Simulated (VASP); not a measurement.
A run of VASP 6.6.1 is set up as follows.

INCAR

```
ALGO = Normal ; EDIFF = 1E-7
ENCUT = 520 ; GGA = PE
ISIF = 2 ; ISMEAR = 0
LASPH = T ; LCHARG = T
LELF = T ; LREAL = F
LVHAR = T ; LWAVE = F
NBANDS = 50 ; NELM = 60
PREC = Accurate ; SIGMA = 0.1
```

KPOINTS

```
k-points
0
Gamma
  4 2 2
```

Contents of POSCAR:

```
CsAg
1.0
    2.6063421985     -4.5733165307     -0.0028748845
   -7.8580242010     -4.5961217837      0.0050154785
    0.0067548418     -0.0018316968     -9.5281296717
Cs Ag
4 4
Direct
   -0.0016104816      0.9997484589      0.0002023590
   -0.0022132545      1.0000505209      0.4999081310
    0.4984633515      0.4998729524      0.0000006407
    0.4991938125      0.4997249956      0.5000028780
    0.5007541228      0.8332817839      0.7494588736
    0.5004160910      0.8334365884      0.2502793376
    1.0020422444      0.3335304912      0.7502245931
    1.0029541139      0.3336875421      0.2499231870
```

Potentials or basis: VASP PAW PBE potentials, release 64 (Cs_sv, Ag).

Run with:

```bash
$ cat potpaw_PBE.64/Cs_sv/POTCAR potpaw_PBE.64/Ag/POTCAR > POTCAR
$ mpirun -np 1 vasp_std > vasp.out
```

Predict the largest force.

0.004 eV/Å.

What does it give for the band gap on the k mesh?

1.11 eV.

Estimate the pressure.

0.0 GPa.

Forces on the atoms (eV/Å):
```
Cs   0.000  0.002  0.003
Cs   0.001  0.001 -0.001
Cs   0.001 -0.002  0.000
Cs   0.001  0.000  0.000
Ag  -0.001 -0.002 -0.003
Ag   0.000 -0.002  0.001
Ag   0.000  0.001  0.000
Ag  -0.001  0.003  0.000
```

Caveat: spin-orbit coupling is left out, which moves the levels of the heavy elements. A k mesh can miss the band edges.

Run time: the PBE single point behind this (8 atoms in its input) needed 3.7 min of wall time on one MPI rank of Intel Xeon Platinum 8488C (Sapphire Rapids). The host was shared with other jobs, which can slow a run.
